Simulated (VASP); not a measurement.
# BiTe (P-1) in VASP: further runs

The runs below take BiTe through single point, with PBEsol.

Program: VASP 6.6.1. These are calculated values, not measurements. Logs are shortened: lines on timing, memory, paths and dates and some standing lists are left out, and cuts for length are marked.

**1. The cell of the first run**

The typed cell holds 2 atoms: a = 4.386 Å, b = 4.293 Å, c = 4.340 Å, α = 68.29°, β = 67.47°, γ = 67.87°.

**2. Single point, PBEsol (strain +0.0250 x Voigt [0, 0, 0, 0, 1, 0])**

INCAR

```
ALGO     = Normal         # electronic algorithm
EDIFF    = 1E-6           # SCF threshold, eV
ENCUT    = 520            # plane-wave cutoff, eV
GGA      = PS             # functional
ISIF     = 2              # what is computed and relaxed
ISMEAR   = 0              # smearing method
LASPH    = T              # aspherical terms in the spheres
LCHARG   = T              # write CHGCAR
LELF     = T              # ELF
LREAL    = F              # projectors in reciprocal space
LVHAR    = T            
LWAVE    = F              # write WAVECAR
NBANDS   = 18             # bands
NELM     = 80             # most SCF steps
PREC     = Accurate       # precision mode
SIGMA    = 0.15           # smearing width, eV
```

KPOINTS

```
k-points
0
Gamma
  12 12 12
```

POSCAR

```
BiTe
1.0
    2.4641739222      1.3987509848      3.3475758017
   -2.3812416234      1.3987509848      3.2870081073
    0.0414661494     -2.7975019696      3.3172919545
Bi Te
1 1
Direct
    0.5000000000      0.5000000000      0.5000000000
    0.0000000000      0.0000000000      0.0000000000
```

Potentials or basis: VASP PAW PBE potentials, release 64 (Bi_d, Te).

Command:

```
> cat potpaw_PBE.64/Bi_d/POTCAR potpaw_PBE.64/Te/POTCAR > POTCAR
> mpirun -np 1 vasp_std > vasp.out
```

OUTCAR:

```text
EDIFF = 1E-6
   ENCUT = 520
   GGA = PS
   ISIF = 2
   ISMEAR = 0
   LASPH = T
   LREAL = F
   NELM = 80
   PREC = Accurate

 ion  position               nearest neighbor table
   1  0.500  0.500  0.500-   2 3.22   2 3.22   2 3.25   2 3.25   2 3.28   2 3.28
   2  0.000  0.000  0.000-   1 3.22   1 3.22   1 3.25   1 3.25   1 3.28   1 3.28

  LATTYP: Found a triclinic cell.
 ALAT       =     4.3396039707
 B/A-ratio  =     1.1165788893
 C/A-ratio  =     1.0106367991
 COS(alpha) =     0.0094976873
 COS(beta)  =     0.3832426864
 COS(gamma) =     0.5678227350

  Lattice vectors:

 A1 = (   0.0414661494,  -2.7975019696,   3.3172919545)
 A2 = (   2.4227077728,  -4.1962529544,   0.0302838472)
 A3 = (   2.4641739222,   1.3987509848,   3.3475758017)

Analysis of symmetry for initial positions (statically):
=====================================================================
 Subroutine PRICEL returns:
 Original cell was already a primitive cell.

 Routine SETGRP: Setting up the symmetry group for a
 triclinic supercell.

 Subroutine GETGRP returns: Found  2 space group operations
 (whereof  2 operations were pure point group operations)
 out of a pool of  2 trial point group operations.

The static configuration has the point symmetry S_2 .

Analysis of symmetry for dynamics (positions and initial velocities):
=====================================================================
 Subroutine PRICEL returns:
 Original cell was already a primitive cell.

 Routine SETGRP: Setting up the symmetry group for a
 triclinic supercell.

 Subroutine GETGRP returns: Found  2 space group operations
 (whereof  2 operations were pure point group operations)
 out of a pool of  2 trial point group operations.

The dynamic configuration has the point symmetry S_2 .

 Subroutine INISYM returns: Found  2 space group operations
 (whereof  2 operations are pure point group operations),
 and found     1 'primitive' translations

----------------------------------------------------------------------------------------

                                     Primitive cell

  volume of cell :      67.4386

[... 81 lines left out ...]
   ICHARG =      2    charge: 1-file 2-atom 10-const
   ISPIN  =      1    spin polarized calculation?
   LNONCOLLINEAR =      F non collinear calculations
   LSORBIT =      F    spin-orbit coupling
   LASPH  =      T    aspherical Exc in radial PAW
   ENCUT  =  520.0 eV  38.22 Ry    6.18 a.u.   8.15  7.98  8.07*2*pi/ulx,y,z
   NELM   =     80;   NELMIN=  2; NELMDL= -5     # of ELM steps
   EDIFF  = 0.1E-05   stopping-criterion for ELM
   LREAL  =      F    real-space projection
   EDIFFG = 0.1E-04   stopping-criterion for IOM
   NSW    =      0    number of steps for IOM
   IBRION =     -1    ionic relax: 0-MD 1-quasi-New 2-CG
   NFREE  =      0    steps in history (QN), initial steepest desc. (CG)
   ISIF   =      2    stress and relaxation
   ISYM   =      2    0-nonsym 1-usesym 2-fastsym
   POTIM  = 0.5000    time-step for ionic-motion
   TEBEG  =    0.0;   TEEND  =   0.0 temperature during run
   PSTRESS=    0.0 pullay stress
   NELECT =      21.0000    total number of electrons
   NUPDOWN=      -1.0000    fix difference up-down
   EMIN   =  10.00;   EMAX   =-10.00  energy-range for DOS
   EFERMI =   0.00;   METHOD = LEGACY
   ISMEAR =     0;   SIGMA  =   0.15  broadening in eV -4-tet -1-fermi 0-gaus
   EFERMI_NEDOS =   21; number of points for ismear=-14 and -15
   IALGO  =     38    algorithm
   IMIX   =      4    mixing-type and parameters
     AMIX     =   0.40;   BMIX     =  1.00
     AMIX_MAG =   1.60;   BMIX_MAG =  1.00
  volume/ion in A,a.u.               =      33.72       227.55
  Fermi-wavevector in a.u.,A,eV,Ry     =   1.109631  2.096898 16.752582  1.231280
  Thomas-Fermi vector in A             =   2.246173
   LORBIT       =      0    0 simple, 1 ext, 2 COOP (PROOUT), +10 PAW based schemes
   GGA     = PS    functional components
   LHFCALC =     F    Hartree Fock is set to
   AEXX    =    0.0000 exact exchange contribution
   IVDW    =     0    specifies the selected vdW correction
   LEPSILON=     F    determine dielectric tensor
   LRPA    =     F    only Hartree local field effects (RPA)
 non-spin polarized calculation
 Gauss-broadening in eV      SIGMA  =   0.15
  energy-cutoff  :      520.00
  volume of cell :       67.44
 maximum number of plane-waves:      1835
 NGX is ok and might be reduce to    36

 number of electron      21.0000000 magnetization

 Free energy of the ion-electron system (eV)
  ---------------------------------------------------
  ext. energy  EPLUGINS =         0.00000000
  ---------------------------------------------------
  free energy    TOTEN  =        -7.98569439 eV

  energy without entropy =       -7.97115526  energy(sigma->0) =       -7.97842483

 E-fermi :   6.5036     XC(G=0):  -9.6325

 val. band max:        6.5027832876   @ k =   0.4167   0.2500   0.1667
 cond. band min:       6.5040846059   @ k =  -0.1667   0.2500   0.0000
 fundamental gap:      0.0013013183
 Fermi energy:         6.5035980221

 k-point     1 :       0.0000    0.0000    0.0000
  band No.  band energies     occupation
      1     -16.6210      2.00000
      2     -16.6206      2.00000
      3     -16.6117      2.00000
      4     -16.6079      2.00000
      5     -16.5953      2.00000
      6      -6.9834      2.00000
[... 481 lines left out ...]
      5     -16.5925      2.00000
      6      -6.1269      2.00000
[... 10 lines left out ...]
     17      14.7279      0.00000
     18      15.1437      0.00000

 [... further k-points ...]

------------------------ aborting loop because EDIFF is reached ----------------------------------------

  FORCE on cell =-STRESS in cart. coord.  units (eV):
  Direction    XX          YY          ZZ          XY          YZ          ZX
  --------------------------------------------------------------------------------------
  -------------------------------------------------------------------------------------
  Total       -1.0848466     -1.0927684     -0.9768244      0.1975591     -0.0013908     -0.2633422
  in kB      -25.7733212    -25.9615253    -23.2069775      4.6935243     -0.0330415     -6.2563723
  external PRESSURE =     -24.9806080 kB  Pullay stress =       0.0000000 kB

 VOLUME and BASIS-vectors are now :
 -----------------------------------------------------------------------------
  energy-cutoff  :      520.00
  volume of cell :       67.44
      direct lattice vectors                 reciprocal lattice vectors
     2.464173922  1.398750985  3.347575802     0.205156659  0.119153923  0.097919110
    -2.381241623  1.398750985  3.287008107    -0.207669141  0.119153923  0.103079433
     0.041466149 -2.797501970  3.317291954    -0.001256241 -0.238307845  0.100499272

 POSITION                                       TOTAL-FORCE (eV/Angst)
 -----------------------------------------------------------------------------------
      0.06220      0.00000      4.97594        -0.000000     -0.000000     -0.000000
      0.00000      0.00000      0.00000         0.000000      0.000000      0.000000
 -----------------------------------------------------------------------------------
    total drift:                               -0.000000     -0.000000      0.000000

  FREE ENERGIE OF THE ION-ELECTRON SYSTEM (eV)
  ---------------------------------------------------
  free  energy   TOTEN  =        -7.9856943902 eV

  energy  without entropy=       -7.9711552610  energy(sigma->0) =       -7.97842483
```

stdout:

```text
POSCAR found type information on POSCAR BiTe
 POSCAR found :  2 types and       2 ions
 scaLAPACK will be used
 -----------------------------------------------------------------------------
|                                                                             |
|                                                                             |
|     You enforced a specific xc type in the INCAR file but a different       |
|     I HOPE YOU KNOW WHAT YOU ARE DOING!                                     |
|                                                                             |
 -----------------------------------------------------------------------------

 LDA part: xc-table for (Slater+PW92), standard interpolation
 POSCAR, INCAR and KPOINTS ok, starting setup
 FFT: planning ... GRIDC
 FFT: planning ... GRID_SOFT
 FFT: planning ... GRID
 WAVECAR not read
 entering main loop
```

Wall time 10 min (1 thread of Intel Xeon 6975P-C, shared host); peak memory 1 GiB.

Results:

* Free energy: -7.9857 eV
* Pressure: -2.5 GPa
* Band gap on the k mesh: zero (an odd number of electrons rules out a gap without spin polarisation)

Caveat: the cell differs from its parent crystal (strain +0.0250 x Voigt [0, 0, 0, 0, 1, 0]); the PAW data sets were made with another functional, which shifts forces and pressure a little; spin-orbit coupling is left out, which moves the levels of the heavy elements; an odd number of electrons without spin polarisation forces a metal; a magnetic or distorted state may lie lower.

**3. Single point, PBEsol (strain +0.0625 x Voigt [0, 0, 0, 0, 1, 0])**

INCAR

```
ALGO     = Normal         # electronic algorithm
EDIFF    = 1E-7           # SCF threshold, eV
ENCUT    = 520            # plane-wave cutoff, eV
GGA      = PS             # functional
ISIF     = 2              # what is computed and relaxed
ISMEAR   = 0              # smearing method
LASPH    = T              # aspherical terms in the spheres
LCHARG   = F              # write CHGCAR
LREAL    = F              # projectors in reciprocal space
LWAVE    = F              # write WAVECAR
NBANDS   = 18             # bands
NELM     = 60             # most SCF steps
PREC     = Accurate       # precision mode
SIGMA    = 0.15           # smearing width, eV
```

KPOINTS is that of step 2.

POSCAR

```
BiTe
1.0
    2.5263731464      1.3987509848      3.3930015724
   -2.3190423992      1.3987509848      3.2415823366
    0.1036653736     -2.7975019696      3.3172919545
Bi Te
1 1
Direct
    0.5000000000      0.5000000000      0.5000000000
    0.0000000000      0.0000000000      0.0000000000
```

Potentials or basis: VASP PAW PBE potentials, release 64 (Bi_d, Te).

Command:

```
> cat potpaw_PBE.64/Bi_d/POTCAR potpaw_PBE.64/Te/POTCAR > POTCAR
> mpirun -np 1 vasp_std > vasp.out
```

OUTCAR:

```text
EDIFF = 1E-7
   ENCUT = 520
   GGA = PS
   ISIF = 2
   ISMEAR = 0
   LASPH = T
   LREAL = F
   NELM = 60
   PREC = Accurate

 ion  position               nearest neighbor table
   1  0.500  0.500  0.500-   2 3.18   2 3.18   2 3.25   2 3.25   2 3.33   2 3.33
   2  0.000  0.000  0.000-   1 3.18   1 3.18   1 3.25   1 3.25   1 3.33   1 3.33

  LATTYP: Found a triclinic cell.
 ALAT       =     4.8460069909
 B/A-ratio  =     0.8716489303
 C/A-ratio  =     1.0000000000
 COS(alpha) =     0.0242588767
 COS(beta)  =     0.4996338785
 COS(gamma) =     0.5492265508

  Lattice vectors:

 A1 = (  -2.4227077728,   4.1962529544,  -0.0757096179)
 A2 = (  -2.3190423992,   1.3987509848,   3.2415823366)
 A3 = (   2.4227077728,   4.1962529544,   0.0757096179)

Analysis of symmetry for initial positions (statically):
=====================================================================
 Subroutine PRICEL returns:
 Original cell was already a primitive cell.

 Routine SETGRP: Setting up the symmetry group for a
 triclinic supercell.

 Subroutine GETGRP returns: Found  2 space group operations
 (whereof  2 operations were pure point group operations)
[... 163 lines left out ...]
  energy without entropy =       -7.95488135  energy(sigma->0) =       -7.96204244

 E-fermi :   6.5054     XC(G=0):  -9.6347

 val. band max:        6.5022107175   @ k =  -0.0000  -0.2500   0.2500
 cond. band min:       6.5087796678   @ k =   0.2500   0.0833   0.0833
 fundamental gap:      0.0065689503
 Fermi energy:         6.5053862856

 k-point     1 :       0.0000    0.0000    0.0000
  band No.  band energies     occupation
      1     -16.6222      2.00000
      2     -16.6204      2.00000
      3     -16.6086      2.00000
      4     -16.5998      2.00000
      5     -16.5896      2.00000
      6      -6.9907      2.00000
[... 481 lines left out ...]
      5     -16.5867      2.00000
      6      -6.1456      2.00000
[... 10 lines left out ...]
     17      14.7949      0.00000
     18      15.0493      0.00000

 [... further k-points ...]

------------------------ aborting loop because EDIFF is reached ----------------------------------------

  FORCE on cell =-STRESS in cart. coord.  units (eV):
  Direction    XX          YY          ZZ          XY          YZ          ZX
  --------------------------------------------------------------------------------------
  -------------------------------------------------------------------------------------
  Total       -0.9865445     -1.0486247     -0.8970969      0.4741375     -0.0376376     -0.6578527
  in kB      -23.4571487    -24.9332345    -21.3303446     11.2736045     -0.8949133    -15.6418174
  external PRESSURE =     -23.2402426 kB  Pullay stress =       0.0000000 kB

 VOLUME and BASIS-vectors are now :
 -----------------------------------------------------------------------------
  energy-cutoff  :      520.00
  volume of cell :       67.38
      direct lattice vectors                 reciprocal lattice vectors
     2.526373146  1.398750985  3.393001572     0.203439208  0.119153923  0.094126093
    -2.319042399  1.398750985  3.241582337    -0.209725570  0.119153923  0.107037493
     0.103665374 -2.797501970  3.317291954    -0.003143181 -0.238307845  0.100581793

 POSITION                                       TOTAL-FORCE (eV/Angst)
 -----------------------------------------------------------------------------------
      0.15550      0.00000      4.97594        -0.000000      0.000000     -0.000000
      0.00000      0.00000      0.00000         0.000000      0.000000      0.000000
 -----------------------------------------------------------------------------------
    total drift:                               -0.000000     -0.000000      0.000000

  FREE ENERGIE OF THE ION-ELECTRON SYSTEM (eV)
  ---------------------------------------------------
  free  energy   TOTEN  =        -7.9692035250 eV

  energy  without entropy=       -7.9548813473  energy(sigma->0) =       -7.96204244
```

stdout:

```text
POSCAR found type information on POSCAR BiTe
 POSCAR found :  2 types and       2 ions
 scaLAPACK will be used
 -----------------------------------------------------------------------------
|                                                                             |
|                                                                             |
|     You enforced a specific xc type in the INCAR file but a different       |
|     I HOPE YOU KNOW WHAT YOU ARE DOING!                                     |
|                                                                             |
 -----------------------------------------------------------------------------

 LDA part: xc-table for (Slater+PW92), standard interpolation
 POSCAR, INCAR and KPOINTS ok, starting setup
 FFT: planning ... GRIDC
 FFT: planning ... GRID_SOFT
 FFT: planning ... GRID
 WAVECAR not read
 entering main loop
```

Run time: 16 min. Hardware: 1 thread of Intel Xeon 8259CL, shared host; peak memory 1 GiB.

Results:

```yaml
Free_energy: -7.9692 eV
Pressure: -2.3 GPa
Band_gap_on_the_k_mesh: zero (an odd number of electrons rules out a gap without spin polarisation)
```

Levels at points of the mesh, in eV from the Fermi level:
| k point | band 8 | band 9 | band 10 | band 11 | band 12 | band 13 |
| --- | --- | --- | --- | --- | --- | --- |
| (0.00, 0.00, 0.00) | -3.24 | -2.55 | -1.56 | 1.63 | 2.30 | 3.05 |
| (0.50, 0.00, 0.00) | -1.87 | -1.62 | -0.92 | -0.82 | -0.46 | 0.52 |
| (0.00, 0.50, 0.00) | -2.02 | -1.75 | -1.15 | -1.14 | -0.63 | 0.15 |
| (0.50, 0.50, 0.00) | -5.61 | -4.55 | -3.19 | 2.38 | 2.85 | 3.81 |
| (0.00, 0.00, 0.50) | -2.06 | -1.55 | -1.13 | -0.99 | -0.42 | 0.33 |
| (0.50, 0.00, 0.50) | -5.53 | -4.58 | -3.05 | 2.49 | 3.17 | 3.91 |
| (0.00, 0.50, 0.50) | -5.69 | -4.42 | -3.45 | 2.27 | 2.86 | 3.43 |
| (0.50, 0.50, 0.50) | -2.34 | -2.31 | -2.22 | -1.58 | -1.29 | -1.23 |

Caveat: the cell differs from its parent crystal (strain +0.0625 x Voigt [0, 0, 0, 0, 1, 0]); the PAW data sets were made with another functional, which shifts forces and pressure a little; spin-orbit coupling is left out, which moves the levels of the heavy elements; an odd number of electrons without spin polarisation forces a metal; a magnetic or distorted state may lie lower.
